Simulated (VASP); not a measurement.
Wanted: the native input for a VASP 6.6.1 run.

| Property | Result |
| --- | --- |
| Task | single point |
| Functional | PBE |
| Potentials or basis | VASP PAW PBE potentials, release 64 (Ge_d, As) |
| Cutoff | 500 eV |
| k mesh | 7 × 7 × 3 |
| Occupations | gaussian, width 0.2 eV |
| Spin | no spin polarisation |
| Dipole correction | no |
| Further INCAR settings | ALGO = Normal; EDIFF = 1e-06; NBANDS = 24 |

The structure of Ge2As lies in POSCAR:

```
Ge2As
1.0
    1.5393853782     -2.6470951352      0.0000000000
    1.5393853782      2.6470951352      0.0000000000
    0.0000000000      0.0000000000      7.2800876723
Ge As
2 1
Direct
    0.0000000000      0.5000000000      0.3289844059
    0.5000000000      0.0000000000      0.6710155941
    0.0000000000      0.0000000000      0.0000000000
```

The cell was generated, and may not be a known phase.

These files were run (other wordings do the same):

INCAR

```
  PREC = Accurate
  ENCUT = 500
  EDIFF = 1E-6
  ISMEAR = 0
  SIGMA = 0.2
  LREAL = False
  LASPH = True
  NELM = 120
  ALGO = Normal
  ISIF = 2
  LWAVE = False
  LCHARG = True
  GGA = PE
  LELF = True
  LVHAR = True
  NBANDS = 24
  GGA_COMPAT = False
```

KPOINTS

```
Automatic mesh
0
Gamma
  7 7 3
```

Potentials or basis: VASP PAW PBE potentials, release 64 (Ge_d, As).

The run is started by

```bash
$ cat potpaw_PBE.64/Ge_d/POTCAR potpaw_PBE.64/As/POTCAR > POTCAR
$ mpirun -np 1 vasp_std > vasp.out
```

It gave:

The pressure is -0.4 GPa. The largest force is 0.033 eV/Å and the band gap on the k mesh is zero (an odd number of electrons rules out a gap without spin polarisation).

Caveat: an odd number of electrons without spin polarisation forces a metal; a magnetic or distorted state may lie lower.

Wall time 44 s on 1 thread of AMD EPYC (Zen 4), on a shared host, peak memory 0.17 GiB.
